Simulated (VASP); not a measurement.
# YbOs3 (Pm-3m) in VASP: single point with PBEsol

Aim: the single point of YbOs3 with PBEsol.

Program: VASP 6.6.1. These are calculated values, not measurements. Logs are shortened: lines on timing, memory, paths and dates and some standing lists are left out, and cuts for length are marked.

## Step 1: The cell of the first run

The structure is cubic, space group Pm-3m (No. 221). The conventional cell has a = 3.963 Å, b = 3.963 Å, c = 3.963 Å, α = 90.00°, β = 90.00°, γ = 90.00°. Within 3.7 Å of Yb (site symmetry m-3m) lie 12 Os at 2.80 Å. Os (site symmetry 4/mmm) has 4 Yb at 2.80 Å and 8 Os at 2.80 Å within 3.7 Å.

## Step 2: Single point, PBEsol

INCAR reads:

```
SYSTEM = YbOs3
PREC = Accurate
ENCUT = 520
EDIFF = 1E-6
ISMEAR = 0
SIGMA = 0.05
LREAL = .FALSE.
LASPH = .TRUE.
NELM = 80
ALGO = Normal
ISIF = 2
LWAVE = .FALSE.
LCHARG = .FALSE.
GGA = PS
NBANDS = 32
```

KPOINTS reads:

```
Automatic mesh
0
G
  12 12 12
  0 0 0
```

POSCAR reads:

```
YbOs3
1.0
    3.9629009699      0.0000000000      0.0000000000
    0.0000000000      3.9629009699      0.0000000000
    0.0000000000      0.0000000000      3.9629009699
Yb Os
1 3
Direct
    0.0000000000      0.0000000000      0.0000000000
    0.0000000000      0.5000000000      0.5000000000
    0.5000000000      0.5000000000      0.0000000000
    0.5000000000      0.0000000000      0.5000000000
```

Potentials or basis: VASP PAW PBE potentials, release 64 (Yb, Os).

Command:

```bash
cat potpaw_PBE.64/Yb/POTCAR potpaw_PBE.64/Os/POTCAR > POTCAR
mpirun -np 1 vasp_std > vasp.out
```

OUTCAR:

```text
SYSTEM = YbOs3
   PREC = Accurate
   ENCUT = 520
   EDIFF = 1E-6
   ISMEAR = 0
   LREAL = .FALSE.
   LASPH = .TRUE.
   NELM = 80
   ISIF = 2
   GGA = PS

 ion  position               nearest neighbor table
   1  0.000  0.000  0.000-   2 2.80   3 2.80   4 2.80   2 2.80   4 2.80   2 2.80   3 2.80   2 2.80
                             3 2.80   4 2.80   4 2.80   3 2.80
   2  0.000  0.500  0.500-   1 2.80   3 2.80   4 2.80   1 2.80   3 2.80   1 2.80   4 2.80   1 2.80
                             3 2.80   4 2.80   3 2.80   4 2.80
   3  0.500  0.500  0.000-   1 2.80   2 2.80   4 2.80   2 2.80   4 2.80   1 2.80   4 2.80   4 2.80
                             1 2.80   2 2.80   2 2.80   1 2.80
   4  0.500  0.000  0.500-   1 2.80   2 2.80   3 2.80   1 2.80   3 2.80   2 2.80   3 2.80   3 2.80
                             1 2.80   2 2.80   1 2.80   2 2.80

  LATTYP: Found a simple cubic cell.
 ALAT       =     3.9629009699

  Lattice vectors:

 A1 = (   3.9629009699,   0.0000000000,   0.0000000000)
 A2 = (   0.0000000000,   3.9629009699,   0.0000000000)
 A3 = (   0.0000000000,   0.0000000000,   3.9629009699)

Analysis of symmetry for initial positions (statically):
=====================================================================
 Subroutine PRICEL returns:
 Original cell was already a primitive cell.

 Routine SETGRP: Setting up the symmetry group for a
 simple cubic supercell.

 Subroutine GETGRP returns: Found 48 space group operations
 (whereof 48 operations were pure point group operations)
 out of a pool of 48 trial point group operations.

The static configuration has the point symmetry O_h .

Analysis of symmetry for dynamics (positions and initial velocities):
=====================================================================
 Subroutine PRICEL returns:
 Original cell was already a primitive cell.

 Routine SETGRP: Setting up the symmetry group for a
 simple cubic supercell.

 Subroutine GETGRP returns: Found 48 space group operations
 (whereof 48 operations were pure point group operations)
 out of a pool of 48 trial point group operations.

The dynamic configuration has the point symmetry O_h .

 Subroutine INISYM returns: Found 48 space group operations
 (whereof 48 operations are pure point group operations),
 and found     1 'primitive' translations

----------------------------------------------------------------------------------------

                                     Primitive cell

  volume of cell :      62.2357

  direct lattice vectors                    reciprocal lattice vectors
     3.962900970  0.000000000  0.000000000     0.252340396  0.000000000  0.000000000
     0.000000000  3.962900970  0.000000000     0.000000000  0.252340396  0.000000000
     0.000000000  0.000000000  3.962900970     0.000000000  0.000000000  0.252340396

  length of vectors
     3.962900970  3.962900970  3.962900970     0.252340396  0.252340396  0.252340396

  position of ions in fractional coordinates (direct lattice)
     0.000000000  0.000000000  0.000000000
     0.000000000  0.500000000  0.500000000
     0.500000000  0.500000000  0.000000000
     0.500000000  0.000000000  0.500000000

  ion indices of the primitive-cell ions
   primitive index   ion index
                 1           1
                 2           2
                 3           3
                 4           4

----------------------------------------------------------------------------------------

 KPOINTS: Automatic mesh

Automatic generation of k-mesh.
 Grid dimensions read from file:
 generate k-points for:   12   12   12

 Generating k-lattice:

  Cartesian coordinates                     Fractional coordinates (reciprocal lattice)
     0.021028366  0.000000000  0.000000000     0.083333333  0.000000000  0.000000000
     0.000000000  0.021028366  0.000000000     0.000000000  0.083333333  0.000000000
     0.000000000  0.000000000  0.021028366     0.000000000  0.000000000  0.083333333

  Length of vectors
     0.021028366  0.021028366  0.021028366

  Shift w.r.t. Gamma in fractional coordinates (k-lattice)
     0.000000000  0.000000000  0.000000000

 Subroutine IBZKPT returns following result:
 ===========================================

 Found     84 irreducible k-points:

 Following reciprocal coordinates:
            Coordinates               Weight
  0.000000  0.000000  0.000000      1.000000
  0.083333  0.000000  0.000000      6.000000
  0.166667  0.000000  0.000000      6.000000
  0.250000  0.000000  0.000000      6.000000
  0.333333  0.000000  0.000000      6.000000
  0.416667  0.000000  0.000000      6.000000
[... 16 lines left out ...]
  0.333333  0.333333  0.000000     12.000000
  0.416667  0.333333  0.000000     24.000000
 [... further k-points ...]
   k-points           NKPTS =     84   k-points in BZ     NKDIM =     84   number of bands    NBANDS=     32
   number of dos      NEDOS =    301   number of ions     NIONS =      4
   total plane-waves  NPLWV =  27000
   dimension x,y,z NGX =    30 NGY =   30 NGZ =   30
   dimension x,y,z NGXF=    60 NGYF=   60 NGZF=   60
   ions per type =               1   3
   NGX,Y,Z   is equivalent  to a cutoff of  12.59, 12.59, 12.59 a.u.
   NGXF,Y,Z  is equivalent  to a cutoff of  25.17, 25.17, 25.17 a.u.
 SYSTEM =  YbOs3
   PREC   = accura    normal or accurate (medium, high low for compatibility)
   ISTART =      0    job   : 0-new  1-cont  2-samecut
   ICHARG =      2    charge: 1-file 2-atom 10-const
   ISPIN  =      1    spin polarized calculation?
   LNONCOLLINEAR =      F non collinear calculations
   LSORBIT =      F    spin-orbit coupling
   LASPH  =      T    aspherical Exc in radial PAW
   ENCUT  =  520.0 eV  38.22 Ry    6.18 a.u.   7.37  7.37  7.37*2*pi/ulx,y,z
   NELM   =     80;   NELMIN=  2; NELMDL= -5     # of ELM steps
   EDIFF  = 0.1E-05   stopping-criterion for ELM
   LREAL  =      F    real-space projection
   EDIFFG = 0.1E-04   stopping-criterion for IOM
   NSW    =      0    number of steps for IOM
   IBRION =     -1    ionic relax: 0-MD 1-quasi-New 2-CG
   NFREE  =      0    steps in history (QN), initial steepest desc. (CG)
   ISIF   =      2    stress and relaxation
   ISYM   =      2    0-nonsym 1-usesym 2-fastsym
   POTIM  = 0.5000    time-step for ionic-motion
   TEBEG  =    0.0;   TEEND  =   0.0 temperature during run
   PSTRESS=    0.0 pullay stress
   NELECT =      48.0000    total number of electrons
   NUPDOWN=      -1.0000    fix difference up-down
   EMIN   =  10.00;   EMAX   =-10.00  energy-range for DOS
   EFERMI =   0.00;   METHOD = LEGACY
   ISMEAR =     0;   SIGMA  =   0.05  broadening in eV -4-tet -1-fermi 0-gaus
   EFERMI_NEDOS =   21; number of points for ismear=-14 and -15
   IALGO  =     38    algorithm
   IMIX   =      4    mixing-type and parameters
     AMIX     =   0.40;   BMIX     =  1.00
     AMIX_MAG =   1.60;   BMIX_MAG =  1.00
  volume/ion in A,a.u.               =      15.56       105.00
  Fermi-wavevector in a.u.,A,eV,Ry     =   1.501327  2.837097 30.667306  2.253983
  Thomas-Fermi vector in A             =   2.612712
   LORBIT       =      0    0 simple, 1 ext, 2 COOP (PROOUT), +10 PAW based schemes
   GGA     = PS    functional components
   LHFCALC =     F    Hartree Fock is set to
   AEXX    =    0.0000 exact exchange contribution
   IVDW    =     0    specifies the selected vdW correction
   LEPSILON=     F    determine dielectric tensor
   LRPA    =     F    only Hartree local field effects (RPA)
 non-spin polarized calculation
 Gauss-broadening in eV      SIGMA  =   0.05
  energy-cutoff  :      520.00
  volume of cell :       62.24
 maximum number of plane-waves:      1743
 NGX is ok and might be reduce to    30

 number of electron      48.0000017 magnetization

 Free energy of the ion-electron system (eV)
  ---------------------------------------------------
  ext. energy  EPLUGINS =         0.00000000
  ---------------------------------------------------
  free energy    TOTEN  =       -38.78195116 eV

  energy without entropy =      -38.77627806  energy(sigma->0) =      -38.77911461

 E-fermi :   6.5756     XC(G=0): -13.6856

 val. band max:        6.5694335238   @ k =   0.1667   0.1667   0.0000
 cond. band min:       6.5824440438   @ k =   0.4167   0.0833   0.0833
 fundamental gap:      0.0130105199
 Fermi energy:         6.5755518809

 k-point     1 :       0.0000    0.0000    0.0000
  band No.  band energies     occupation
      1     -44.2300      2.00000
      2     -16.4679      2.00000
      3     -16.4679      2.00000
      4     -16.4679      2.00000
      5      -2.3546      2.00000
      6       0.7076      2.00000
[... 24 lines left out ...]
     31      13.3070      0.00000
     32      13.3070      0.00000

 k-point     2 :       0.0833    0.0000    0.0000
  band No.  band energies     occupation
      1     -44.2296      2.00000
      2     -16.4825      2.00000
      3     -16.4705      2.00000
      4     -16.4705      2.00000
      5      -2.2467      2.00000
      6       0.7765      2.00000
[... 24 lines left out ...]
     31      13.2463      0.00000
     32      13.4458      0.00000

 k-point     3 :       0.1667    0.0000    0.0000
  band No.  band energies     occupation
      1     -44.2285      2.00000
      2     -16.5222      2.00000
      3     -16.4776      2.00000
      4     -16.4776      2.00000
      5      -1.9311      2.00000
      6       0.9563      2.00000
[... 24 lines left out ...]
     31      13.0667      0.00000
     32      13.4740      0.00000

 k-point     4 :       0.2500    0.0000    0.0000
  band No.  band energies     occupation
      1     -44.2269      2.00000
      2     -16.5757      2.00000
      3     -16.4874      2.00000
      4     -16.4874      2.00000
      5      -1.4326      2.00000
      6       1.1757      2.00000
[... 654 lines left out ...]
     31      11.5303      0.00000
     32      12.7604      0.00000

 k-point    23 :       0.3333    0.3333    0.0000
  band No.  band energies     occupation
      1     -44.2229      2.00000
      2     -16.6168      2.00000
      3     -16.5796      2.00000
      4     -16.5234      2.00000
      5       0.3895      2.00000
      6       2.2906      2.00000
[... 24 lines left out ...]
     31      11.8765      0.00000
     32      12.5614      0.00000

 k-point    24 :       0.4167    0.3333    0.0000
  band No.  band energies     occupation
      1     -44.2223      2.00000
      2     -16.6258      2.00000
      3     -16.5876      2.00000
      4     -16.5298      2.00000
      5       0.9278      2.00000
      6       2.2700      2.00000
[... 24 lines left out ...]
     31      11.6187      0.00000
     32      12.3739      0.00000

 [... further k-points ...]
[... 5 lines left out ...]
  --------------------------------------------------------------------------------------
  -------------------------------------------------------------------------------------
  Total        0.2448668      0.2448668      0.2448668      0.0000000      0.0000000     -0.0000000
  in kB        6.3037757      6.3037757      6.3037757      0.0000000      0.0000000     -0.0000000
  external PRESSURE =       6.3037757 kB  Pullay stress =       0.0000000 kB

 VOLUME and BASIS-vectors are now :
 -----------------------------------------------------------------------------
  energy-cutoff  :      520.00
  volume of cell :       62.24
      direct lattice vectors                 reciprocal lattice vectors
     3.962900970  0.000000000  0.000000000     0.252340396  0.000000000  0.000000000
     0.000000000  3.962900970  0.000000000     0.000000000  0.252340396  0.000000000
     0.000000000  0.000000000  3.962900970     0.000000000  0.000000000  0.252340396

 POSITION                                       TOTAL-FORCE (eV/Angst)
 -----------------------------------------------------------------------------------
      0.00000      0.00000      0.00000         0.000000      0.000000      0.000000
      0.00000      1.98145      1.98145         0.000000      0.000000      0.000000
      1.98145      1.98145      0.00000         0.000000      0.000000      0.000000
      1.98145      0.00000      1.98145         0.000000      0.000000      0.000000
 -----------------------------------------------------------------------------------
    total drift:                               -0.000000      0.000000     -0.000000

  FREE ENERGIE OF THE ION-ELECTRON SYSTEM (eV)
  ---------------------------------------------------
  free  energy   TOTEN  =       -38.7819511606 eV

  energy  without entropy=      -38.7762780638  energy(sigma->0) =      -38.77911461
```

It took 11 min on 1 thread of Intel Xeon Platinum 8259CL at 2.50GHz (Skylake/Cascade Lake), shared host; peak memory 0.32 GiB.

Results:

```yaml
Free_energy: -38.7820 eV
Pressure: 0.6 GPa
Band_gap_on_the_k_mesh: zero (bands 24 and 25 overlap by 2.88 eV)
```

Levels at points of the mesh, in eV from the Fermi level:
```tsv
k point	band 21	band 22	band 23	band 24	band 25	band 26	band 27	band 28
(0.00, 0.00, 0.00)	-0.82	0.96	0.96	2.42	3.03	3.03	3.03	3.71
(0.50, 0.00, 0.00)	-0.67	-0.67	-0.37	0.13	0.19	0.19	1.35	3.04
(0.50, 0.50, 0.00)	-0.68	-0.68	-0.66	-0.46	-0.32	-0.32	0.19	0.73
(0.50, 0.50, 0.50)	-0.82	-0.55	-0.55	0.19	1.94	1.94	1.94	2.45
```

Caveat: the PAW data sets were made with another functional, which shifts forces and pressure a little; spin-orbit coupling is left out, which moves the levels of the heavy elements. Spin polarisation is off, so any magnetic state and its effect on volume and gap are missing.
